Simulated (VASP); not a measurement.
## SiC: single point with r2SCAN

SiC:

```
CELL_PARAMETERS angstrom
0.00000 2.17818 2.18907
2.17818 0.00000 2.18907
2.17818 2.17818 0.00000
ATOMIC_POSITIONS crystal
Si 0.00000 0.00000 0.00000
C 0.75000 0.75000 0.75000
```

This cell differs from its parent crystal: z stretched by +0.5 %, x and y held.

```json
{
 "Program": "VASP 6.6.1",
 "Task": "single point",
 "Functional": "r2SCAN",
 "Potentials or basis": "VASP PAW PBE potentials, release 64 (Si, C)",
 "Cutoff": "660 eV",
 "k mesh": "8 × 8 × 8",
 "Occupations": "gaussian, width 0.01 eV",
 "Spin": "no spin polarisation"
}
```

```
Pressure               : -1.5 GPa
Band gap on the k mesh : 1.70 eV (least direct gap 5.05 eV)
```

Stress tensor (GPa, compression positive):
```
-1.04  0.00  0.00
 0.00 -1.04  0.00
 0.00  0.00 -2.45
```

Levels at points of the mesh, in eV from the valence-band top:
```tsv
k point	band 1	band 2	band 3	band 4	band 5	band 6	band 7	band 8
(0.00, 0.00, 0.00)	-16.16	-0.04	0.00	0.00	6.77	7.81	7.81	7.82
(0.50, 0.00, 0.00)	-12.55	-8.81	-1.15	-1.09	5.94	7.69	7.76	10.92
(0.50, 0.50, 0.00)	-11.12	-8.09	-3.30	-3.30	1.75	4.86	15.08	15.08
(0.50, 0.00, 0.50)	-11.08	-8.03	-3.36	-3.35	1.70	4.77	14.98	15.14
```

Wall time 71 s on 1 thread of Intel(R) Xeon(R) Processor (Emerald Rapids), with other jobs on the host, peak memory 0.17 GiB.

Caveat: the cell differs from its parent crystal (z stretched by +0.5 %, x and y held); the PAW data sets were made with another functional, which shifts forces and pressure a little. A k mesh can miss the band edges.
